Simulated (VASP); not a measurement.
# PbI2 (P-3m1) in VASP: settings compared

Aim: see how the results for PbI2 move with the level of theory and the settings. Levels: PBE, PBEsol. Tasks: single point.

All numbers are computed with VASP 6.6.1; they aren't measurements. Logs are shortened: lines on timing, memory, paths and dates and some standing lists are left out, and cuts for length are marked.

**1. The cell of the first run**

It takes space group P-3m1 (No. 164, trigonal). Conventional cell: a = 4.462 Å, b = 4.462 Å, c = 6.835 Å, α = 90.00°, β = 90.00°, γ = 120.00°. Pb (site symmetry -3m) has 6 I at 3.15 Å within 4.1 Å. I (site symmetry 3m) has 3 Pb at 3.15 Å within 4.1 Å.

**2. Single point, PBE (volume scaled by 0.94)**

Contents of INCAR:

```
SYSTEM = PbI2
PREC = Accurate
ENCUT = 500
EDIFF = 1E-6
ISMEAR = -1
SIGMA = 0.05
LREAL = .False.
LASPH = .True.
NELM = 120
ALGO = Normal
ISIF = 2
LWAVE = .False.
LCHARG = .True.
GGA = PE
LELF = .True.
LVHAR = .True.
NBANDS = 21
GGA_COMPAT = .False.
```

Contents of KPOINTS:

```
regular mesh
0
Gamma
  7 7 4
  0 0 0
```

Contents of POSCAR:

```
PbI2
1.0
    4.4620147252      0.0000000000      0.0000000000
   -2.2310073626      3.8642181040      0.0000000000
    0.0000000000      0.0000000000      6.8345722805
Pb I
1 2
Direct
    0.0000000000      0.0000000000      0.0000000000
    0.6666666667      0.3333333333      0.7350000000
    0.3333333333      0.6666666667      0.2650000000
```

Potentials or basis: VASP PAW PBE potentials, release 64 (Pb_d, I).

Started as:

```console
$ cat potpaw_PBE.64/Pb_d/POTCAR potpaw_PBE.64/I/POTCAR > POTCAR
$ mpirun -np 1 vasp_std > vasp.out
```

OUTCAR:

```text
SYSTEM = PbI2
   PREC = Accurate
   ENCUT = 500
   EDIFF = 1E-6
   ISMEAR = -1
   LREAL = .False.
   LASPH = .True.
   NELM = 120
   ISIF = 2
   GGA = PE

 ion  position               nearest neighbor table
   1  0.000  0.000  0.000-   2 3.15   3 3.15   3 3.15   2 3.15   2 3.15   3 3.15
   2  0.667  0.333  0.735-   1 3.15   1 3.15   1 3.15
   3  0.333  0.667  0.265-   1 3.15   1 3.15   1 3.15

  LATTYP: Found a hexagonal cell.
 ALAT       =     4.4620147252
 C/A-ratio  =     1.5317233809

  Lattice vectors:

 A1 = (   4.4620147252,   0.0000000000,   0.0000000000)
 A2 = (  -2.2310073626,   3.8642181040,   0.0000000000)
 A3 = (   0.0000000000,   0.0000000000,   6.8345722805)

Analysis of symmetry for initial positions (statically):
=====================================================================
 Subroutine PRICEL returns:
 Original cell was already a primitive cell.

 Routine SETGRP: Setting up the symmetry group for a
 hexagonal supercell.

 Subroutine GETGRP returns: Found 12 space group operations
 (whereof 12 operations were pure point group operations)
 out of a pool of 24 trial point group operations.

The static configuration has the point symmetry D_3d.

Analysis of symmetry for dynamics (positions and initial velocities):
=====================================================================
 Subroutine PRICEL returns:
 Original cell was already a primitive cell.

 Routine SETGRP: Setting up the symmetry group for a
 hexagonal supercell.

 Subroutine GETGRP returns: Found 12 space group operations
 (whereof 12 operations were pure point group operations)
 out of a pool of 24 trial point group operations.

The dynamic configuration has the point symmetry D_3d.

 Subroutine INISYM returns: Found 12 space group operations
 (whereof 12 operations are pure point group operations),
 and found     1 'primitive' translations

----------------------------------------------------------------------------------------

                                     Primitive cell

  volume of cell :     117.8430

  direct lattice vectors                    reciprocal lattice vectors
     4.462014725  0.000000000  0.000000000     0.224114007  0.129392282  0.000000000
    -2.231007363  3.864218104  0.000000000     0.000000000  0.258784565  0.000000000
     0.000000000  0.000000000  6.834572280     0.000000000  0.000000000  0.146314935

  length of vectors
     4.462014725  4.462014725  6.834572280     0.258784565  0.258784565  0.146314935

  position of ions in fractional coordinates (direct lattice)
     0.000000000  0.000000000  0.000000000
     0.666666667  0.333333333  0.735000000
     0.333333333  0.666666667  0.265000000

  ion indices of the primitive-cell ions
   primitive index   ion index
                 1           1
                 2           2
                 3           3

----------------------------------------------------------------------------------------

 KPOINTS: regular mesh

Automatic generation of k-mesh.
 Grid dimensions read from file:
 generate k-points for:    7    7    4

 Generating k-lattice:

  Cartesian coordinates                     Fractional coordinates (reciprocal lattice)
     0.032016287  0.018484612  0.000000000     0.142857143  0.000000000  0.000000000
     0.000000000  0.036969224  0.000000000     0.000000000  0.142857143  0.000000000
     0.000000000  0.000000000  0.036578734     0.000000000  0.000000000  0.250000000

  Length of vectors
     0.036969224  0.036969224  0.036578734

  Shift w.r.t. Gamma in fractional coordinates (k-lattice)
     0.000000000  0.000000000  0.000000000

 Subroutine IBZKPT returns following result:
 ===========================================

 Found     28 irreducible k-points:

 Following reciprocal coordinates:
            Coordinates               Weight
  0.000000  0.000000  0.000000      1.000000
  0.142857  0.000000  0.000000      6.000000
  0.285714 -0.000000  0.000000      6.000000
  0.428571  0.000000  0.000000      6.000000
  0.142857  0.142857  0.000000      6.000000
[... 47 lines left out ...]
      2     -12.7860      2.00000
      3     -12.7633      2.00000
      4     -12.7525      2.00000
      5     -12.7525      2.00000
      6      -9.2427      2.00000
[... 13 lines left out ...]
     20      11.1833      0.00000
     21      11.1981      0.00000

 k-point     2 :       0.1429    0.0000    0.0000
  band No.  band energies     occupation
      1     -12.7971      2.00000
      2     -12.7831      2.00000
      3     -12.7604      2.00000
      4     -12.7541      2.00000
      5     -12.7508      2.00000
      6      -9.1355      2.00000
[... 13 lines left out ...]
     20      10.7429      0.00000
     21      11.2309      0.00000

 k-point     3 :       0.2857   -0.0000    0.0000
  band No.  band energies     occupation
      1     -12.8231      2.00000
      2     -12.7790      2.00000
      3     -12.7608      2.00000
      4     -12.7497      2.00000
      5     -12.7446      2.00000
      6      -8.8508      2.00000
[... 13 lines left out ...]
     20      11.4841      0.00000
     21      11.7130      0.00000

 k-point     4 :       0.4286    0.0000    0.0000
  band No.  band energies     occupation
      1     -12.8441      2.00000
      2     -12.7778      2.00000
      3     -12.7636      2.00000
      4     -12.7433      2.00000
      5     -12.7373      2.00000
      6      -8.5307      2.00000
[... 13 lines left out ...]
     20      12.2091      0.00000
     21      12.9461      0.00000

 k-point     5 :       0.1429    0.1429    0.0000
  band No.  band energies     occupation
      1     -12.8128      2.00000
      2     -12.7830      2.00000
      3     -12.7564      2.00000
      4     -12.7561      2.00000
      5     -12.7458      2.00000
      6      -8.9382      2.00000
[... 13 lines left out ...]
     20      11.3531      0.00000
     21      11.6438      0.00000
[... 382 lines left out ...]
     20      10.5661      0.00000
     21      11.3308      0.00000

 k-point    22 :       0.1429    0.0000    0.5000
  band No.  band energies     occupation
      1     -12.7973      2.00000
      2     -12.7831      2.00000
      3     -12.7603      2.00000
      4     -12.7542      2.00000
      5     -12.7509      2.00000
      6      -8.9537      2.00000
[... 13 lines left out ...]
     20      10.9102      0.00000
     21      11.2983      0.00000

 k-point    23 :       0.2857   -0.0000    0.5000
  band No.  band energies     occupation
      1     -12.8236      2.00000
      2     -12.7790      2.00000
      3     -12.7608      2.00000
      4     -12.7496      2.00000
      5     -12.7446      2.00000
      6      -8.6963      2.00000
[... 13 lines left out ...]
     20      11.1020      0.00000
     21      11.6131      0.00000

 k-point    24 :       0.4286    0.0000    0.5000
  band No.  band energies     occupation
      1     -12.8447      2.00000
      2     -12.7778      2.00000
      3     -12.7636      2.00000
      4     -12.7432      2.00000
      5     -12.7373      2.00000
      6      -8.4294      2.00000
[... 13 lines left out ...]
     20      11.6183      0.00000
     21      12.0773      0.00000

 [... further k-points ...]
[... 5 lines left out ...]
  --------------------------------------------------------------------------------------
  -------------------------------------------------------------------------------------
  Total        2.9467018      2.9467018      3.0116410      0.0000000     -0.0000000      0.0000000
  in kB       40.0629388     40.0629388     40.9458432      0.0000000     -0.0000000      0.0000000
  external PRESSURE =      40.3572403 kB  Pullay stress =       0.0000000 kB

 VOLUME and BASIS-vectors are now :
 -----------------------------------------------------------------------------
  energy-cutoff  :      500.00
  volume of cell :      117.84
      direct lattice vectors                 reciprocal lattice vectors
     4.462014725  0.000000000  0.000000000     0.224114007  0.129392282  0.000000000
    -2.231007363  3.864218104  0.000000000     0.000000000  0.258784565  0.000000000
     0.000000000  0.000000000  6.834572280     0.000000000  0.000000000  0.146314935

 POSITION                                       TOTAL-FORCE (eV/Angst)
 -----------------------------------------------------------------------------------
      0.00000      0.00000      0.00000        -0.000000      0.000000      0.000000
      2.23101      1.28807      5.02341         0.000000      0.000000     -0.517985
     -0.00000      2.57615      1.81116        -0.000000      0.000000      0.517985
 -----------------------------------------------------------------------------------
    total drift:                               -0.000000     -0.000000      0.000000

  FREE ENERGIE OF THE ION-ELECTRON SYSTEM (eV)
  ---------------------------------------------------
  free  energy   TOTEN  =        -8.4156404771 eV

  energy  without entropy=       -8.4156404770  energy(sigma->0) =       -8.41564048
```

Run time: 44 s. Hardware: 1 thread of Intel Xeon Platinum 8488C (Sapphire Rapids), shared host; peak memory 0.26 GiB.

Results:

* Free energy: -8.4156 eV
* Pressure: 4.0 GPa
* Largest force: 0.518 eV/Å
* Band gap on the k mesh: 2.15 eV, direct

Forces on the atoms (eV/Å):
```
Pb   0.000  0.000  0.000
I    0.000  0.000 -0.518
I    0.000  0.000  0.518
```

Stress tensor (GPa, compression positive):
```
4.01 0.00 0.00
0.00 4.01 0.00
0.00 0.00 4.09
```

Levels at points of the mesh, in eV from the valence-band top:
```csv
k point,band 12,band 13,band 14,band 15,band 16,band 17
"(0.00, 0.00, 0.00)",-1.12,-1.12,-0.85,2.36,3.34,3.34
"(0.00, 0.00, 0.50)",-0.92,-0.92,0.00,2.15,3.12,3.12
```

Caveat: the cell differs from its parent crystal (volume scaled by 0.94); spin-orbit coupling is left out, which moves the levels of the heavy elements; this functional lacks dispersion, which binds the layers, so the pressure and a relaxed spacing across them are unreliable. A k mesh can miss the band edges.

**3. Single point, PBE (volume scaled by 0.98)**

Contents of INCAR:

```
SYSTEM = PbI2
PREC = Accurate ; ENCUT = 500
EDIFF = 1E-6 ; ISMEAR = -1
SIGMA = 0.05 ; LREAL = .False.
LASPH = .True. ; NELM = 120
ALGO = Normal ; ISIF = 2
LWAVE = .False. ; LCHARG = .False.
GGA = PE ; NBANDS = 21
GGA_COMPAT = .False.
```

KPOINTS is that of step 2.

Contents of POSCAR:

```
PbI2
1.0
    4.5244286091      0.0000000000      0.0000000000
   -2.2622143045      3.9182701130      0.0000000000
    0.0000000000      0.0000000000      6.9301730857
Pb I
1 2
Direct
    0.0000000000      0.0000000000      0.0000000000
    0.6666666667      0.3333333333      0.7350000000
    0.3333333333      0.6666666667      0.2650000000
```

Potentials or basis: VASP PAW PBE potentials, release 64 (Pb_d, I).

Started as:

```console
$ cat potpaw_PBE.64/Pb_d/POTCAR potpaw_PBE.64/I/POTCAR > POTCAR
$ mpirun -np 1 vasp_std > vasp.out
```

Wall time 49 s (1 thread of Intel Xeon Platinum 8488C (Sapphire Rapids), shared host); peak memory 0.27 GiB.

It converged, with:

```
Free energy            : -8.5173 eV
Pressure               : 2.5 GPa
Largest force          : 0.278 eV/Å
Band gap on the k mesh : 2.20 eV, direct
```

Forces in eV/Å, atoms in the order of the input:
```
Pb   0.000  0.000  0.000
I    0.000  0.000 -0.278
I    0.000  0.000  0.278
```

Stress tensor (GPa, compression positive):
```
2.45 0.00 0.00
0.00 2.45 0.00
0.00 0.00 2.53
```

Levels at points of the mesh, in eV from the valence-band top:
| k point | band 11 | band 12 | band 13 | band 14 | band 15 | band 16 | band 17 | band 18 |
| --- | --- | --- | --- | --- | --- | --- | --- | --- |
| (0.00, 0.00, 0.00) | -1.09 | -0.99 | -0.99 | -0.75 | 2.43 | 3.35 | 3.35 | 6.44 |
| (0.00, 0.00, 0.50) | -1.23 | -0.81 | -0.81 | 0.00 | 2.20 | 3.16 | 3.16 | 6.36 |

Caveat: the cell differs from its parent crystal (volume scaled by 0.98); spin-orbit coupling is left out, which moves the levels of the heavy elements; this functional lacks dispersion, which binds the layers, so the pressure and a relaxed spacing across them are unreliable. A k mesh can miss the band edges.

**4. Single point, PBE**

This run uses another cell than the first one, of 41.79 Å³/atom, 1.064 times its volume.

Contents of INCAR:

```
PREC = Accurate ; ENCUT = 500
EDIFF = 1E-6 ; ISMEAR = -1
SIGMA = 0.05 ; LREAL = False
LASPH = True ; NELM = 120
ALGO = Normal ; ISIF = 2
LWAVE = False ; LCHARG = True
GGA = PE ; LELF = True
LVHAR = True ; NBANDS = 21
GGA_COMPAT = False
```

Contents of KPOINTS:

```
Automatic mesh
0
Gamma
  7 7 4
```

Contents of POSCAR:

```
PbI2
1.0
    4.5550000000      0.0000000000      0.0000000000
   -2.2775000000      3.9447457142      0.0000000000
    0.0000000000      0.0000000000      6.9770000000
Pb I
1 2
Direct
    0.0000000000      0.0000000000      0.0000000000
    0.6666666667      0.3333333333      0.7350000000
    0.3333333333      0.6666666667      0.2650000000
```

Started as:

```console
$ cat potpaw_PBE.64/Pb_d/POTCAR potpaw_PBE.64/I/POTCAR > POTCAR
$ mpirun -np 1 vasp_std > vasp.out
```

It took 70 s on 1 thread of Intel Xeon Platinum 8488C (Sapphire Rapids), shared host; peak memory 0.27 GiB.

The run converged. Its results:

```yaml
Free_energy: -8.5512 eV
Pressure: 1.8 GPa
Largest_force: 0.172 eV/Å
Band_gap_on_the_k_mesh: 2.22 eV, direct
```

Forces on the atoms (eV/Å):
```
Pb   0.000  0.000  0.000
I    0.000  0.000 -0.172
I    0.000  0.000  0.172
```

Stress tensor (GPa, compression positive):
```
1.79 0.00 0.00
0.00 1.79 0.00
0.00 0.00 1.87
```

Levels at points of the mesh, in eV from the valence-band top:
| k point | band 11 | band 12 | band 13 | band 14 | band 15 | band 16 | band 17 | band 18 |
| --- | --- | --- | --- | --- | --- | --- | --- | --- |
| (0.00, 0.00, 0.00) | -1.03 | -0.94 | -0.94 | -0.71 | 2.46 | 3.35 | 3.35 | 6.41 |
| (0.00, 0.00, 0.50) | -1.16 | -0.76 | -0.76 | 0.00 | 2.22 | 3.17 | 3.17 | 6.41 |

Caveat: spin-orbit coupling is left out, which moves the levels of the heavy elements; this functional lacks dispersion, which binds the layers, so the pressure and a relaxed spacing across them are unreliable.

**5. Single point, PBE (volume scaled by 1.06)**

Contents of INCAR:

```
PREC     = Accurate       # precision mode
ENCUT    = 500            # plane-wave cutoff, eV
EDIFF    = 1E-6           # SCF threshold, eV
ISMEAR   = -1             # smearing method
SIGMA    = 0.05           # smearing width, eV
LREAL    = F              # projectors in reciprocal space
LASPH    = T              # aspherical terms in the spheres
NELM     = 120            # most SCF steps
ALGO     = Normal         # electronic algorithm
ISIF     = 2              # what is computed and relaxed
LWAVE    = F              # write WAVECAR
LCHARG   = T              # write CHGCAR
GGA      = PE             # functional
LELF     = T              # ELF
LVHAR    = T            
NBANDS   = 21             # bands
GGA_COMPAT= F
```

KPOINTS is that of step 4.

Contents of POSCAR:

```
PbI2
1.0
    4.6443364061      0.0000000000      0.0000000000
   -2.3221682031      4.0221133114      0.0000000000
    0.0000000000      0.0000000000      7.1138386620
Pb I
1 2
Direct
    0.0000000000      0.0000000000      0.0000000000
    0.6666666667      0.3333333333      0.7350000000
    0.3333333333      0.6666666667      0.2650000000
```

Started as:

```console
$ cat potpaw_PBE.64/Pb_d/POTCAR potpaw_PBE.64/I/POTCAR > POTCAR
$ mpirun -np 1 vasp_std > vasp.out
```

It took 71 s on 1 thread of Intel Xeon Platinum 8488C (Sapphire Rapids), shared host; peak memory 0.27 GiB.

It converged, with:

```yaml
Free_energy: -8.5975 eV
Pressure: 0.2 GPa
Largest_force: 0.103 eV/Å
Band_gap_on_the_k_mesh: 2.26 eV, direct
```

Forces in eV/Å, atoms in the order of the input:
```
Pb   0.000  0.000  0.000
I    0.000  0.000  0.103
I    0.000  0.000 -0.103
```

Levels at points of the mesh, in eV from the valence-band top:
```tsv
k point	band 11	band 12	band 13	band 14	band 15	band 16	band 17	band 18
(0.00, 0.00, 0.00)	-0.87	-0.78	-0.78	-0.59	2.51	3.34	3.34	6.32
(0.00, 0.00, 0.50)	-0.99	-0.62	-0.62	0.00	2.26	3.18	3.18	6.52
```

Caveat: the cell differs from its parent crystal (volume scaled by 1.06); spin-orbit coupling is left out, which moves the levels of the heavy elements; this functional lacks dispersion, which binds the layers, so the pressure and a relaxed spacing across them are unreliable.

**6. Single point, PBEsol (volume scaled by 0.94)**

Contents of INCAR:

```
ALGO = Normal
EDIFF = 1E-6
ENCUT = 500
GGA = PS
GGA_COMPAT = False
ISIF = 2
ISMEAR = -1
LASPH = True
LCHARG = True
LELF = True
LREAL = False
LVHAR = True
LWAVE = False
NBANDS = 21
NELM = 120
PREC = Accurate
SIGMA = 0.05
```

Contents of KPOINTS:

```
k-points
0
Gamma
  7 7 4
```

Contents of POSCAR:

```
PbI2
1.0
    4.4620147252      0.0000000000      0.0000000000
   -2.2310073626      3.8642181040      0.0000000000
    0.0000000000      0.0000000000      6.8345722805
Pb I
1 2
Direct
    0.0000000000      0.0000000000      0.0000000000
    0.6666666667      0.3333333333      0.7350000000
    0.3333333333      0.6666666667      0.2650000000
```

Potentials or basis: VASP PAW PBE potentials, release 64 (Pb_d, I).

Started as:

```console
$ cat potpaw_PBE.64/Pb_d/POTCAR potpaw_PBE.64/I/POTCAR > POTCAR
$ mpirun -np 1 vasp_std > vasp.out
```

Wall time 55 s (1 thread of Intel Xeon Platinum 8488C (Sapphire Rapids), shared host); peak memory 0.26 GiB.

It converged, with:

```
Free energy            : -9.2904 eV
Pressure               : 2.0 GPa
Largest force          : 0.348 eV/Å
Band gap on the k mesh : 2.04 eV, direct
```

Forces on the atoms (eV/Å):
```
Pb   0.000  0.000  0.000
I    0.000  0.000 -0.348
I    0.000  0.000  0.348
```

Stress tensor (GPa, compression positive):
```
1.97 0.00 0.00
0.00 1.97 0.00
0.00 0.00 2.12
```

Levels at points of the mesh, in eV from the valence-band top:
```
           k point  band 11  band 12  band 13  band 14  band 15  band 16  band 17  band 18
(0.00, 0.00, 0.00)    -1.22    -1.11    -1.11    -0.84     2.27     3.29     3.29     6.32
(0.00, 0.00, 0.50)    -1.36    -0.90    -0.90     0.00     2.04     3.07     3.07     6.14
```

Caveat: the cell differs from its parent crystal (volume scaled by 0.94); the PAW data sets were made with another functional, which shifts forces and pressure a little; spin-orbit coupling is left out, which moves the levels of the heavy elements; this functional lacks dispersion, which binds the layers, so the pressure and a relaxed spacing across them are unreliable.

**7. Summary**

| level | cell | gap on the mesh (eV) | pressure (GPa) | largest force (eV/Å) |
| --- | --- | --- | --- | --- |
| PBE | a = 4.462, b = 4.462, c = 6.835 Å, angles 90.0, 90.0, 120.0°, 3 atoms | 2.15 | 4.0 | 0.52 |
| PBE | a = 4.524, b = 4.524, c = 6.930 Å, angles 90.0, 90.0, 120.0°, 3 atoms | 2.20 | 2.5 | 0.28 |
| PBE | a = 4.555, b = 4.555, c = 6.977 Å, angles 90.0, 90.0, 120.0°, 3 atoms | 2.22 | 1.8 | 0.17 |
| PBE | a = 4.644, b = 4.644, c = 7.114 Å, angles 90.0, 90.0, 120.0°, 3 atoms | 2.26 | 0.2 | 0.10 |
| PBEsol | a = 4.462, b = 4.462, c = 6.835 Å, angles 90.0, 90.0, 120.0°, 3 atoms | 2.04 | 2.0 | 0.35 |

Alike in all rows: task single point; potentials or basis VASP PAW PBE potentials, release 64 (Pb_d, I); no spin polarisation; k mesh 7 × 7 × 4; cutoff (eV) 500; smearing fermi-dirac 0.05 eV.

Caveats: spin-orbit coupling is left out, which moves the levels of the heavy elements; this functional lacks dispersion, which binds the layers, so the pressure and a relaxed spacing across them are unreliable; the PAW data sets were made with another functional, which shifts forces and pressure a little (some runs).

Absolute energies hang on the potentials; compare differences alone.
